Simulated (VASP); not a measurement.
# HfO2 (P4_2/nmc) in VASP: elastic constants with PBEsol

Aim: the elastic constants of HfO2 with PBEsol.

All numbers are computed with VASP 6.6.1; they aren't measurements. Logs are shortened: lines on timing, memory, paths and dates and some standing lists are left out, and cuts for length are marked.

**1. The cell of the first run**

The structure is tetragonal, space group P4_2/nmc (No. 137). Conventional cell: a = 3.496 Å, b = 3.496 Å, c = 4.992 Å, α = 90.00°, β = 90.00°, γ = 90.00°. Within 2.7 Å of Hf (site symmetry -4m2) lie 8 O at 2.06 to 2.25 Å. O (site symmetry 2mm) has 4 Hf at 2.06 to 2.25 Å and 6 O at 2.49 to 2.50 Å within 2.7 Å.

**2. Elastic constants, PBEsol**

INCAR reads:

```
SYSTEM = HfO2
ALGO = Normal ; EDIFF = 1E-8
ENCUT = 600 ; GGA = PS
IBRION = 6 ; ISIF = 3
ISMEAR = 0 ; LASPH = .True.
LCHARG = .False. ; LREAL = .False.
LWAVE = .False. ; NBANDS = 31
NELM = 80 ; NFREE = 2
NSW = 1 ; POTIM = 0.015
PREC = Accurate ; SIGMA = 0.01
```

KPOINTS reads:

```
k-points
0
Gamma
  6 6 6
  0 0 0
```

POSCAR reads:

```
HfO2
1.0
    3.4956021161      0.0000000000      0.0000000000
    0.0000000000      3.4956021161      0.0000000000
    0.0000000000      0.0000000000      4.9919754489
Hf O
2 4
Direct
    0.5000000000      0.5000000000      0.5000000000
    0.0000000000      0.0000000000      0.0000000000
    0.0000000000      0.5000000000      0.7166144233
    0.5000000000      0.0000000000      0.7833855767
    0.5000000000      0.0000000000      0.2833855767
    0.0000000000      0.5000000000      0.2166144233
```

Potentials or basis: VASP PAW PBE potentials, release 64 (Hf_pv, O).

On the command line:

```bash
$ cat potpaw_PBE.64/Hf_pv/POTCAR potpaw_PBE.64/O/POTCAR > POTCAR
$ mpirun -np 1 vasp_std > vasp.out
```

OUTCAR:

```text
SYSTEM = HfO2
   EDIFF = 1E-8
   ENCUT = 600
   GGA = PS
   IBRION = 6
   ISIF = 3
   ISMEAR = 0
   LASPH = .True.
   LREAL = .False.
   NELM = 80
   NFREE = 2
   NSW = 1
   POTIM = 0.015
   PREC = Accurate

 ion  position               nearest neighbor table
   1  0.500  0.500  0.500-   3 2.06   5 2.06   5 2.06   3 2.06   4 2.25   4 2.25   6 2.25   6 2.25
                             2 3.51   2 3.51   2 3.51   2 3.51   2 3.51   2 3.51   2 3.51   2 3.51
   2  0.000  0.000  0.000-   4 2.06   6 2.06   6 2.06   4 2.06   3 2.25   5 2.25   3 2.25   5 2.25
                             1 3.51   1 3.51   1 3.51   1 3.51   1 3.51   1 3.51   1 3.51   1 3.51
   3  0.000  0.500  0.717-   1 2.06   1 2.06   2 2.25   2 2.25
   4  0.500  0.000  0.783-   2 2.06   2 2.06   1 2.25   1 2.25
   5  0.500  0.000  0.283-   1 2.06   1 2.06   2 2.25   2 2.25
   6  0.000  0.500  0.217-   2 2.06   2 2.06   1 2.25   1 2.25

  LATTYP: Found a simple tetragonal cell.
 ALAT       =     3.4956021161
 C/A-ratio  =     1.4280731282

  Lattice vectors:

 A1 = (   3.4956021161,   0.0000000000,   0.0000000000)
 A2 = (   0.0000000000,   3.4956021161,   0.0000000000)
 A3 = (   0.0000000000,   0.0000000000,   4.9919754489)

Analysis of symmetry for initial positions (statically):
=====================================================================
 Subroutine PRICEL returns:
 Original cell was already a primitive cell.

 Routine SETGRP: Setting up the symmetry group for a
 simple tetragonal supercell.

 Subroutine GETGRP returns: Found 16 space group operations
 (whereof  8 operations were pure point group operations)
 out of a pool of 16 trial point group operations.

The static configuration has the point symmetry D_2d.
 The point group associated with its full space group is D_4h.

Analysis of symmetry for dynamics (positions and initial velocities):
=====================================================================
 Subroutine PRICEL returns:
 Original cell was already a primitive cell.

 Routine SETGRP: Setting up the symmetry group for a
 simple tetragonal supercell.

 Subroutine GETGRP returns: Found 16 space group operations
 (whereof  8 operations were pure point group operations)
 out of a pool of 16 trial point group operations.

The dynamic configuration has the point symmetry D_2d.
 The point group associated with its full space group is D_4h.

 Subroutine INISYM returns: Found 16 space group operations
 (whereof  8 operations are pure point group operations),
 and found     1 'primitive' translations

----------------------------------------------------------------------------------------

                                     Primitive cell

  volume of cell :      60.9981

  direct lattice vectors                    reciprocal lattice vectors
     3.495602116  0.000000000  0.000000000     0.286073748  0.000000000  0.000000000
     0.000000000  3.495602116  0.000000000     0.000000000  0.286073748  0.000000000
     0.000000000  0.000000000  4.991975449     0.000000000  0.000000000  0.200321498

  length of vectors
     3.495602116  3.495602116  4.991975449     0.286073748  0.286073748  0.200321498

  position of ions in fractional coordinates (direct lattice)
     0.500000000  0.500000000  0.500000000
     0.000000000  0.000000000  0.000000000
[... 138 lines left out ...]

  FORCE on cell =-STRESS in cart. coord.  units (eV):
  Direction    XX          YY          ZZ          XY          YZ          ZX
  --------------------------------------------------------------------------------------
  -------------------------------------------------------------------------------------
  Total        5.2565304      5.2565304      5.2530009      0.0000000      0.0000000     -0.0000000
  in kB      138.0680964    138.0680964    137.9753903      0.0000000      0.0000000     -0.0000000
  external PRESSURE =     138.0371944 kB  Pullay stress =       0.0000000 kB
[... 101 lines left out ...]
  FREE ENERGIE OF THE ION-ELECTRON SYSTEM (eV)
  ---------------------------------------------------
  free  energy   TOTEN  =       -63.1577888568 eV

  energy  without entropy=      -63.1577888568  energy(sigma->0) =      -63.15778886

[... ionic steps 4 to 20 ...]

--------------------------------------- Ionic step       21  -------------------------------------------

 number of electron      43.9999989 magnetization

------------------------ aborting loop because EDIFF is reached ----------------------------------------
[... 75 lines left out ...]
--------------------------------------- Ionic step       23  -------------------------------------------

 number of electron      43.9999989 magnetization

 Free energy of the ion-electron system (eV)
  ---------------------------------------------------
  ext. energy  EPLUGINS =         0.00000000
  ---------------------------------------------------
  free energy    TOTEN  =       -63.26006941 eV

  energy without entropy =      -63.26006941  energy(sigma->0) =      -63.26006941

 E-fermi :   4.2467     XC(G=0): -12.4575

 val. band max:        4.2040351355   @ k =   0.5000   0.5000   0.5000
 cond. band min:       8.6597911582   @ k =   0.0000   0.0000   0.0000
 fundamental gap:      4.4557560227
 Fermi energy:         4.2467409571

 k-point     1 :       0.0000    0.0000    0.0000
  band No.  band energies     occupation
      1     -25.2068      2.00000
      2     -24.7272      2.00000
      3     -24.7265      2.00000
      4     -24.5801      2.00000
      5     -24.5597      2.00000
      6     -24.5582      2.00000
[... 805 lines left out ...]
     30      14.0327      0.00000
     31      14.6245      0.00000

 [... further k-points ...]

------------------------ aborting loop because EDIFF is reached ----------------------------------------

  FORCE on cell =-STRESS in cart. coord.  units (eV):
  Direction    XX          YY          ZZ          XY          YZ          ZX
  --------------------------------------------------------------------------------------
  -------------------------------------------------------------------------------------
  Total        5.4652782      5.1310999      5.3590008      0.0000000      0.0000000      0.0000000
  in kB      143.5510678    134.7735369    140.7595850      0.0000000      0.0000000      0.0000000
  external PRESSURE =     139.6947299 kB  Pullay stress =       0.0000000 kB
[... 21 lines left out ...]
  FREE ENERGIE OF THE ION-ELECTRON SYSTEM (eV)
  ---------------------------------------------------
  free  energy   TOTEN  =       -63.2600694111 eV

  energy  without entropy=      -63.2600694111  energy(sigma->0) =      -63.26006941

 INTERNAL STRAIN TENSORS FROM STRAINED CELLS
 ============================================

 INTERNAL STRAIN TENSOR FOR ION    1 for displacements in x,y,z  (eV/Angst):
          X           Y           Z          XY          YZ          ZX
  --------------------------------------------------------------------------------
  x     0.00000     0.00000    -0.00000     0.00000     0.00000    11.00923
  y     0.00000     0.00000     0.00000     0.00000   -11.00258     0.00000
  z    14.54660   -14.54632     0.00000     0.00002     0.00097    -0.00072

 INTERNAL STRAIN TENSORS FROM DISPLACED ATOMS
 ============================================

 INTERNAL STRAIN TENSOR FOR ION    1 for displacements in x,y,z  (eV/Angst):
          X           Y           Z          XY          YZ          ZX
  --------------------------------------------------------------------------------
  x     0.00000     0.00000     0.00000     0.00000     0.00000    10.99905
  y     0.00000     0.00000     0.00000     0.00000   -10.99904     0.00000
  z    14.51565   -14.51565     0.00000     0.00000     0.00000     0.00000

 INTERNAL STRAIN TENSOR FOR ION    6 for displacements in x,y,z  (eV/Angst):
          X           Y           Z          XY          YZ          ZX
  --------------------------------------------------------------------------------
  x     0.00000     0.00000     0.00000     0.00000     0.00000     7.52942
  y     0.00000     0.00000     0.00000     0.00000   -13.33883     0.00000
  z     8.58087   -13.59372    -6.70588     0.00000     0.00000     0.00000

 Eigenvectors and eigenvalues of the dynamical matrix
 ----------------------------------------------------

   1 f  =   21.646394 THz   136.008306 2PiTHz  722.045988 cm-1    89.522253 meV
             X         Y         Z           dx          dy          dz
      1.747801  1.747801  2.495988    -0.000000   -0.000000    0.000000
      0.000000  0.000000  0.000000     0.000000    0.000000   -0.000000
      0.000000  1.747801  3.577322     0.000000    0.000000   -0.500000
      1.747801  0.000000  3.910642    -0.000000   -0.000000   -0.500000
      1.747801  0.000000  1.414654     0.000000    0.000000    0.500000
      0.000000  1.747801  1.081334    -0.000000   -0.000000    0.500000
[... 145 lines left out ...]
  18 f/i=    0.001204 THz     0.007566 2PiTHz    0.040168 cm-1     0.004980 meV
             X         Y         Z           dx          dy          dz
      1.747801  1.747801  2.495988     0.102921   -0.642922   -0.000000
      0.000000  0.000000  0.000000     0.102921   -0.642922   -0.000000
      0.000000  1.747801  3.577322     0.030825   -0.192562   -0.000000
      1.747801  0.000000  3.910642     0.030825   -0.192562   -0.000000
      1.747801  0.000000  1.414654     0.030826   -0.192556   -0.000000
      0.000000  1.747801  1.081334     0.030826   -0.192556   -0.000000

--------------------------------------------------------------------------------------------------------

 ELASTIC MODULI CONTR FROM IONIC RELAXATION (kBar)
 Direction    XX          YY          ZZ          XY          YZ          ZX
 --------------------------------------------------------------------------------
 XX        -825.2118    450.8955   -500.7373      0.0000     -0.0000     -0.0000
 YY         450.8955   -825.2118   -500.7373      0.0000     -0.0000     -0.0000
 ZZ        -500.7373   -500.7373  -1339.7112      0.0000     -0.0000     -0.0000
 XY           0.0000      0.0000      0.0000      0.0000      0.0000      0.0000
 YZ          -0.0000     -0.0000     -0.0000      0.0000   -719.5071     -0.0000
 ZX          -0.0000     -0.0000     -0.0000      0.0000     -0.0000   -719.5071
 --------------------------------------------------------------------------------

 TOTAL ELASTIC MODULI (kBar)
 Direction    XX          YY          ZZ          XY          YZ          ZX
 --------------------------------------------------------------------------------
 XX        4697.8789   2890.7326   1055.6801      0.0000     -0.0000     -0.0000
 YY        2890.7326   4697.8789   1055.6801      0.0000     -0.0000     -0.0000
 ZZ        1055.6801   1055.6801   4581.3806      0.0000     -0.0000     -0.0000
 XY           0.0000      0.0000      0.0000   2231.4112      0.0000      0.0000
 YZ          -0.0000     -0.0000     -0.0000      0.0000    654.2236     -0.0000
 ZX          -0.0000     -0.0000     -0.0000      0.0000     -0.0000    654.2234
 --------------------------------------------------------------------------------
```

It took 42 min on 1 thread of Oxide Virtual Turin-like, shared host; peak memory 0.37 GiB.

What came out:

* Voigt bulk modulus: 280 GPa
* Highest phonon frequency at Γ, LO-TO splitting left out: 722 cm⁻¹

Phonon frequencies in cm⁻¹ (negative: imaginary):
| q point | frequencies |
| --- | --- |
| (0.000, 0.000, 0.000) | 0 0 0 119 119 186 186 245 257 338 470 470 524 524 641 702 702 722 |

Elastic tensor in Voigt notation (GPa, in the Cartesian axes of the cell as first typed):
```
484 303 119   0   0   0
303 484 119   0   0   0
119 119 472   0   0   0
  0   0   0  65   0   0
  0   0   0   0  65   0
  0   0   0   0   0 223
```

Clamped-ion elastic tensor (GPa):
```
566 258 169   0   0   0
258 566 169   0   0   0
169 169 606   0   0   0
  0   0   0 137   0   0
  0   0   0   0 137   0
  0   0   0   0   0 223
```

On the elastic constants: the cell is under a pressure of 13.8 GPa, the mean of the first three numbers on OUTCAR's first "in kB" line. By convention, VASP's IBRION = 6 tables give the curvature of the energy in logarithmic strain, while the moduli and stability follow from the slopes of stress against strain. In a stressed cell the two differ by the pressure in the nine constants of the upper-left block (C11, C12, …, C33). So 13.8 GPa was added to those nine, and the others, such as C44, are unchanged. That makes C11 484 GPa in place of 470, and the Voigt bulk modulus 280 GPa in place of 266. The table in the OUTCAR excerpt is as VASP printed it.

Caveat: the cell is under stress, which shifts elastic constants; the PAW data sets were made with another functional, which shifts forces and pressure a little; spin-orbit coupling is left out, which moves the levels of the heavy elements.
